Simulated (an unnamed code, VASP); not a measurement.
## Two plane-wave programs on GaPtC4N4

The input INCAR:

```
SYSTEM = GaPtC4N4
PREC     = Accurate       ! precision mode
ENCUT    = 520            ! plane-wave cutoff, eV
EDIFF    = 1E-6           ! SCF threshold, eV
ISMEAR   = 0              ! smearing method
SIGMA    = 0.1            ! smearing width, eV
LREAL    = .False.        ! projectors in reciprocal space
LASPH    = .True.         ! aspherical terms in the spheres
NELM     = 150            ! most SCF steps
ALGO     = Normal         ! electronic algorithm
ISIF     = 2              ! what is computed and relaxed
LWAVE    = .False.        ! write WAVECAR
LCHARG   = .False.        ! write CHGCAR
ISPIN    = 2              ! spin polarisation
MAGMOM   = 0 1 0 0 0 0 0 0 0 0 ! initial moments
LORBIT   = 11             ! projections on sites
LMAXMIX  = 4              ! l up to which the mixer works
GGA      = PE             ! functional
NBANDS   = 44             ! bands
```

KPOINTS

```
regular mesh
0
Gamma
  4 4 4
  0 0 0
```

File POSCAR:

```
GaPtC4N4
1.0
    5.8583731800      0.0000000000      0.0000000000
    0.0000000000      5.8583731800      0.0000000000
    0.0000000000      0.0000000000      5.8583731800
Ga Pt C N
1 1 4 4
Direct
    0.0000000000      0.0000000000      0.0000000000
    0.5000000000      0.5000000000      0.5000000000
    0.1868532600      0.1868532600      0.1868532600
    0.1868532600      0.8131467400      0.8131467400
    0.8131467400      0.1868532600      0.8131467400
    0.8131467400      0.8131467400      0.1868532600
    0.3021582700      0.3021582700      0.3021582700
    0.3021582700      0.6978417300      0.6978417300
    0.6978417300      0.3021582700      0.6978417300
    0.6978417300      0.6978417300      0.3021582700
```

Input for the unnamed code:

```yaml
crystal:
  lattice:
    - [5.85837318, 0.0, 0.0]
    - [0.0, 5.85837318, 0.0]
    - [0.0, 0.0, 5.85837318]
  atoms:
    - { symbol: Ga, position: [0.0, 0.0, 0.0] }
    - { symbol: Pt, position: [0.5, 0.5, 0.5], spin: 1.0 }
    - { symbol: C, position: [0.18685326, 0.18685326, 0.18685326] }
    - { symbol: C, position: [0.18685326, 0.81314674, 0.81314674] }
    - { symbol: C, position: [0.81314674, 0.18685326, 0.81314674] }
    - { symbol: C, position: [0.81314674, 0.81314674, 0.18685326] }
    - { symbol: "N", position: [0.30215827, 0.30215827, 0.30215827] }
    - { symbol: "N", position: [0.30215827, 0.69784173, 0.69784173] }
    - { symbol: "N", position: [0.69784173, 0.30215827, 0.69784173] }
    - { symbol: "N", position: [0.69784173, 0.69784173, 0.30215827] }
basis:
  ecutwfc: 420
kpoints:
  mp_grid: { grid: [4, 4, 4] }
hamiltonian:
  xc: pbe
scf:
  occupations: { method: gaussian, width: 0.1 }
  lower_state_search: "off"
output:
  forces: true
  stress: true
  eigenvalues: true
  populations: true
magnetization:
  spin_polarized: true
```

Alike in both runs: task single point; functional PBE; k mesh 4 × 4 × 4; occupations gaussian, width 0.1 eV; collinear spin.

|  | VASP | unnamed code |
| --- | --- | --- |
| version | VASP 6.6.1 | unnamed code |
| potentials or method | VASP PAW PBE potentials, release 64 (Ga_d, Pt, C, N) | scalar-relativistic, plane waves, PAW |
| plane-wave cutoff (eV) | 520 | 420 |
| valence electrons in the cell | 59 | 67 |

VASP gave:

```
gap on the k mesh at the Fermi level (eV)                     : none
pressure (GPa)                                                : 4.2
rms of the force components (eV/Å)                            : 0.441
net moment per atom (μB)                                      : 0.10
size of the moment on the site where the two differ most (μB) : 0.68
```

Problem. Estimate the unnamed code's values.

Solution. gap on the k mesh at the Fermi level (eV): none; pressure (GPa): 4.0; rms of the force components (eV/Å): 0.636; net moment per atom (μB): 0.10; size of the moment on the site where the two differ most (μB): 0.47.

Site moments also hang on the region over which each program counts them. Atom by atom the forces differ by 0.197 eV/Å (rms over components). A gap of «none» marks a metal or a gap that the smearing closes. VASP's potentials hold 59 valence electrons a cell and the unnamed code's 67, so a difference there can come from the potentials and not from the codes.

Neither program's run includes spin-orbit coupling. Noted on VASP's run: the standard files for N, O and F lose accuracy on very short bonds.

How long it took:

|  | unnamed code | VASP |
| --- | --- | --- |
| wall time | 27 s | not given |
| run on | 1 thread | 1 core |
| processor | Arm Neoverse V2 | Intel Xeon Platinum 8488C (Sapphire Rapids) |
| launch command | `dft run input.yaml --threads 1 --pin off --max-ram 2560MiB --backend cpu --events-out ev --progress --plain --runs-dir out` | `mpirun -np 1 vasp_std > vasp.out` |

Each time is that of a single run on a host shared with other jobs, which can slow it. A run may also have computed things that aren't shown. The unnamed code was a development build.
